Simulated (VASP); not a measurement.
# BAs (Fm-3m) in VASP: single point with PBE

Aim: the single point of BAs with PBE.

Program: VASP 6.6.1. These are calculated values, not measurements. Logs are shortened: lines on timing, memory, paths and dates and some standing lists are left out, and cuts for length are marked.

### Step 1. The cell of the first run

Symmetry: Fm-3m, No. 225, cubic system. Conventional cell: a = 4.614 Å, b = 4.614 Å, c = 4.614 Å, α = 90.00°, β = 90.00°, γ = 90.00°. B (site symmetry m-3m) has 6 As at 2.31 Å within 3.0 Å. As (site symmetry m-3m) has 6 B at 2.31 Å within 3.0 Å.

### Step 2. Single point, PBE

Input file INCAR:

```
SYSTEM = BAs
  PREC = Accurate
  ENCUT = 500
  EDIFF = 1E-6
  ISMEAR = 0
  SIGMA = 0.2
  LREAL = .False.
  LASPH = .True.
  NELM = 120
  ALGO = Normal
  ISIF = 2
  LWAVE = .False.
  LCHARG = .False.
  GGA = PE
  NBANDS = 16
  GGA_COMPAT = .False.
```

Input file KPOINTS:

```
regular mesh
0
Gamma
  8 8 8
  0 0 0
```

Input file POSCAR:

```
BAs
1.0
    0.0000000000      2.3068787874      2.3068787874
    2.3068787874      2.3068787874      0.0000000000
   -2.3068787874      4.6137575749     -2.3068787874
B As
2 2
Direct
    0.0000000000      0.0000000000      1.0000000000
    0.5000000000      0.5000000000      0.5000000000
    0.7500000000      0.7500000000      0.7500000000
    0.2500000000      0.2500000000      0.2500000000
```

Potentials or basis: VASP PAW PBE potentials, release 64 (B, As).

Launch:

```sh
$ cat potpaw_PBE.64/B/POTCAR potpaw_PBE.64/As/POTCAR > POTCAR
$ mpirun -np 1 vasp_std > vasp.out
```

OUTCAR:

```text
SYSTEM = BAs
   PREC = Accurate
   ENCUT = 500
   EDIFF = 1E-6
   ISMEAR = 0
   LREAL = .False.
   LASPH = .True.
   NELM = 120
   ISIF = 2
   GGA = PE

 ion  position               nearest neighbor table
   1  0.000  0.000  0.000-   3 2.31   3 2.31   4 2.31   4 2.31   3 2.31   4 2.31
   2  0.500  0.500  0.500-   4 2.31   4 2.31   3 2.31   3 2.31   3 2.31   4 2.31
   3  0.750  0.750  0.750-   2 2.31   2 2.31   1 2.31   1 2.31   1 2.31   2 2.31
   4  0.250  0.250  0.250-   1 2.31   1 2.31   2 2.31   2 2.31   1 2.31   2 2.31

  LATTYP: Found a trigonal (rhomboedric) cell.
 ALAT       =     5.6506759276
 COS(alpha) =     0.8333333333

  Lattice vectors:

 A1 = (  -2.3068787874,   2.3068787875,  -4.6137575748)
 A2 = (  -4.6137575748,   2.3068787875,  -2.3068787874)
 A3 = (  -2.3068787874,   4.6137575749,  -2.3068787874)

Analysis of symmetry for initial positions (statically):
=====================================================================
 Subroutine PRICEL returns following result:

  LATTYP: Found a face centered cubic cell.
 ALAT       =     4.6137575749

  Lattice vectors:

 A1 = (   0.0000000000,  -2.3068787875,   2.3068787874)
 A2 = (  -2.3068787874,  -0.0000000000,   2.3068787874)
 A3 = (  -2.3068787874,  -2.3068787874,   0.0000000000)

   2 primitive cells build up your supercell.

 Routine SETGRP: Setting up the symmetry group for a
 trigonal (rhombohedral) supercell.

 Subroutine GETGRP returns: Found 12 space group operations
 (whereof 12 operations were pure point group operations)
 out of a pool of 12 trial point group operations.

The static configuration has the point symmetry D_3d.

Analysis of symmetry for dynamics (positions and initial velocities):
=====================================================================
 Subroutine PRICEL returns following result:

  LATTYP: Found a face centered cubic cell.
 ALAT       =     4.6137575749

  Lattice vectors:

 A1 = (   0.0000000000,  -2.3068787875,   2.3068787874)
 A2 = (  -2.3068787874,  -0.0000000000,   2.3068787874)
 A3 = (  -2.3068787874,  -2.3068787874,   0.0000000000)

   2 primitive cells build up your supercell.

 Routine SETGRP: Setting up the symmetry group for a
 trigonal (rhombohedral) supercell.

 Subroutine GETGRP returns: Found 12 space group operations
 (whereof 12 operations were pure point group operations)
 out of a pool of 12 trial point group operations.

The dynamic configuration has the point symmetry D_3d.

 Subroutine INISYM returns: Found 12 space group operations
 (whereof 12 operations are pure point group operations),
 and found     2 'primitive' translations

----------------------------------------------------------------------------------------

                                     Primitive cell

  volume of cell :      24.5530

  direct lattice vectors                    reciprocal lattice vectors
     0.000000000 -2.306878787  2.306878787     0.216743074 -0.216743074  0.216743074
    -2.306878787 -0.000000000  2.306878787    -0.216743074  0.216743074  0.216743074
    -2.306878787 -2.306878787  0.000000000    -0.216743074 -0.216743074 -0.216743074

  length of vectors
     3.262419268  3.262419268  3.262419268     0.375410017  0.375410017  0.375410017

  position of ions in fractional coordinates (direct lattice)
     0.000000000  0.000000000  0.000000000
     0.500000000  0.500000000  0.500000000

  ion indices of the primitive-cell ions
   primitive index   ion index
                 1           1
                 2           3

----------------------------------------------------------------------------------------

 KPOINTS: regular mesh

Automatic generation of k-mesh.
 Grid dimensions read from file:
 generate k-points for:    8    8    8

 Generating k-lattice:

  Cartesian coordinates                     Fractional coordinates (reciprocal lattice)
    -0.013546442  0.013546442  0.040639326     0.125000000  0.000000000  0.000000000
     0.040639326  0.013546442 -0.013546442     0.000000000  0.125000000 -0.000000000
    -0.013546442  0.013546442 -0.013546442     0.000000000  0.000000000  0.125000000

  Length of vectors
     0.044928466  0.044928466  0.023463126

  Shift w.r.t. Gamma in fractional coordinates (k-lattice)
     0.000000000  0.000000000  0.000000000

 Subroutine IBZKPT returns following result:
 ===========================================

 Found     65 irreducible k-points:

 Following reciprocal coordinates:
            Coordinates               Weight
  0.000000  0.000000  0.000000      1.000000
  0.125000  0.000000  0.000000      6.000000
  0.250000  0.000000  0.000000      6.000000
  0.375000  0.000000  0.000000      6.000000
  0.500000  0.000000  0.000000      3.000000
  0.125000  0.125000  0.000000      6.000000
[... 16 lines left out ...]
  0.250000  0.000000  0.125000      6.000000
  0.375000  0.000000  0.125000      6.000000
 [... further k-points ...]
   k-points           NKPTS =     65   k-points in BZ     NKDIM =     65   number of bands    NBANDS=     16
   number of dos      NEDOS =    301   number of ions     NIONS =      4
   total plane-waves  NPLWV =  24192
   dimension x,y,z NGX =    24 NGY =   24 NGZ =   42
   dimension x,y,z NGXF=    48 NGYF=   48 NGZF=   84
   ions per type =               2   2
   NGX,Y,Z   is equivalent  to a cutoff of  12.23, 12.23, 12.36 a.u.
   NGXF,Y,Z  is equivalent  to a cutoff of  24.46, 24.46, 24.71 a.u.
 SYSTEM =  BAs
   PREC   = accura    normal or accurate (medium, high low for compatibility)
   ISTART =      0    job   : 0-new  1-cont  2-samecut
   ICHARG =      2    charge: 1-file 2-atom 10-const
   ISPIN  =      1    spin polarized calculation?
   LNONCOLLINEAR =      F non collinear calculations
   LSORBIT =      F    spin-orbit coupling
   LASPH  =      T    aspherical Exc in radial PAW
   ENCUT  =  500.0 eV  36.75 Ry    6.06 a.u.   5.95  5.95 10.30*2*pi/ulx,y,z
   NELM   =    120;   NELMIN=  2; NELMDL= -5     # of ELM steps
   EDIFF  = 0.1E-05   stopping-criterion for ELM
   LREAL  =      F    real-space projection
   EDIFFG = 0.1E-04   stopping-criterion for IOM
   NSW    =      0    number of steps for IOM
   IBRION =     -1    ionic relax: 0-MD 1-quasi-New 2-CG
   NFREE  =      0    steps in history (QN), initial steepest desc. (CG)
   ISIF   =      2    stress and relaxation
   ISYM   =      2    0-nonsym 1-usesym 2-fastsym
   POTIM  = 0.5000    time-step for ionic-motion
   TEBEG  =    0.0;   TEEND  =   0.0 temperature during run
   PSTRESS=    0.0 pullay stress
   NELECT =      16.0000    total number of electrons
   NUPDOWN=      -1.0000    fix difference up-down
   EMIN   =  10.00;   EMAX   =-10.00  energy-range for DOS
   EFERMI =   0.00;   METHOD = LEGACY
   ISMEAR =     0;   SIGMA  =   0.20  broadening in eV -4-tet -1-fermi 0-gaus
   EFERMI_NEDOS =   21; number of points for ismear=-14 and -15
   IALGO  =     38    algorithm
   IMIX   =      4    mixing-type and parameters
     AMIX     =   0.40;   BMIX     =  1.00
     AMIX_MAG =   1.60;   BMIX_MAG =  1.00
  volume/ion in A,a.u.               =      12.28        82.85
  Fermi-wavevector in a.u.,A,eV,Ry     =   1.126514  2.128803 17.266263  1.269035
  Thomas-Fermi vector in A             =   2.263196
   LORBIT       =      0    0 simple, 1 ext, 2 COOP (PROOUT), +10 PAW based schemes
   GGA     = PE    functional components
   LHFCALC =     F    Hartree Fock is set to
   AEXX    =    0.0000 exact exchange contribution
   IVDW    =     0    specifies the selected vdW correction
   LEPSILON=     F    determine dielectric tensor
   LRPA    =     F    only Hartree local field effects (RPA)
 non-spin polarized calculation
 Gauss-broadening in eV      SIGMA  =   0.20
  energy-cutoff  :      500.00
  volume of cell :       49.11
 maximum number of plane-waves:      1264
   NGX = 11   NGY = 11   NGZ = 21

 number of electron      16.0000000 magnetization

 Free energy of the ion-electron system (eV)
  ---------------------------------------------------
  ext. energy  EPLUGINS =         0.00000000
  ---------------------------------------------------
  free energy    TOTEN  =       -19.26699358 eV

  energy without entropy =      -19.23071866  energy(sigma->0) =      -19.24885612

 E-fermi :   7.2470     XC(G=0): -11.4212

 val. band max:        7.2468325630   @ k =   0.0000   0.0000   0.3750
 cond. band min:       7.2477994607   @ k =   0.0000   0.0000   0.1250
 fundamental gap:      0.0009668978
 Fermi energy:         7.2469621055

 k-point     1 :       0.0000    0.0000    0.0000
  band No.  band energies     occupation
      1      -8.6249      2.00000
      2      -4.8710      2.00000
      3      -2.4183      2.00000
      4       7.2544      0.95806
      5       7.2544      0.95806
      6       7.2545      0.95728
[... 8 lines left out ...]
     15      14.9412      0.00000
     16      14.9412      0.00000

 k-point     2 :       0.1250    0.0000    0.0000
  band No.  band energies     occupation
      1      -8.3521      2.00000
      2      -4.6837      2.00000
      3      -2.0913      2.00000
      4       5.3319      2.00000
      5       5.8257      2.00000
      6       6.8081      1.99808
[... 8 lines left out ...]
     15      14.6736      0.00000
     16      14.8430      0.00000

 k-point     3 :       0.2500    0.0000    0.0000
  band No.  band energies     occupation
      1      -7.5400      2.00000
      2      -4.1500      2.00000
      3      -1.1717      2.00000
      4       2.1297      2.00000
      5       3.4361      2.00000
      6       5.6370      2.00000
[... 8 lines left out ...]
     15      15.0756      0.00000
     16      15.1812      0.00000
[... 362 lines left out ...]
 k-point    23 :       0.2500    0.0000    0.1250
  band No.  band energies     occupation
      1      -7.5671      2.00000
      2      -3.9991      2.00000
      3      -1.3299      2.00000
      4       2.4544      2.00000
      5       2.7967      2.00000
      6       5.1509      2.00000
[... 8 lines left out ...]
     15      15.1787      0.00000
     16      16.1972      0.00000

 k-point    24 :       0.3750    0.0000    0.1250
  band No.  band energies     occupation
      1      -6.3053      2.00000
      2      -3.2830      2.00000
      3      -0.2249      2.00000
      4       0.1920      2.00000
      5       0.4405      2.00000
      6       4.4429      2.00000
[... 8 lines left out ...]
     15      14.6430      0.00000
     16      16.5211      0.00000

 [... further k-points ...]

------------------------ aborting loop because EDIFF is reached ----------------------------------------

  FORCE on cell =-STRESS in cart. coord.  units (eV):
  Direction    XX          YY          ZZ          XY          YZ          ZX
  --------------------------------------------------------------------------------------
  -------------------------------------------------------------------------------------
  Total        0.1998153      0.1998153      0.1998153      0.0125575      0.0125575     -0.0125575
  in kB        6.5193614      6.5193614      6.5193614      0.4097139      0.4097139     -0.4097139
  external PRESSURE =       6.5193614 kB  Pullay stress =       0.0000000 kB

 VOLUME and BASIS-vectors are now :
 -----------------------------------------------------------------------------
  energy-cutoff  :      500.00
  volume of cell :       49.11
      direct lattice vectors                 reciprocal lattice vectors
     0.000000000  2.306878787  2.306878787    -0.108371537  0.108371537  0.325114611
     2.306878787  2.306878787  0.000000000     0.325114611  0.108371537 -0.108371537
    -2.306878787  4.613757575 -2.306878787    -0.108371537  0.108371537 -0.108371537

 POSITION                                       TOTAL-FORCE (eV/Angst)
 -----------------------------------------------------------------------------------
      0.00000      0.00000      0.00000        -0.000000     -0.000000     -0.000000
      0.00000      4.61376      0.00000        -0.000000      0.000000     -0.000000
      0.00000      6.92064      0.00000         0.000000      0.000000      0.000000
      0.00000      2.30688      0.00000         0.000000     -0.000000      0.000000
 -----------------------------------------------------------------------------------
    total drift:                                0.000000     -0.000000      0.000000

  FREE ENERGIE OF THE ION-ELECTRON SYSTEM (eV)
  ---------------------------------------------------
  free  energy   TOTEN  =       -19.2669935771 eV

  energy  without entropy=      -19.2307186575  energy(sigma->0) =      -19.24885612
```

It took 15 s on 1 thread of Intel Xeon 6975P-C (Granite Rapids), shared host; peak memory 0.18 GiB.

Results:

```yaml
Free_energy: -19.2670 eV
Pressure: 0.7 GPa
Band_gap_on_the_k_mesh: zero (bands 8 and 9 overlap by 2.60 eV)
```
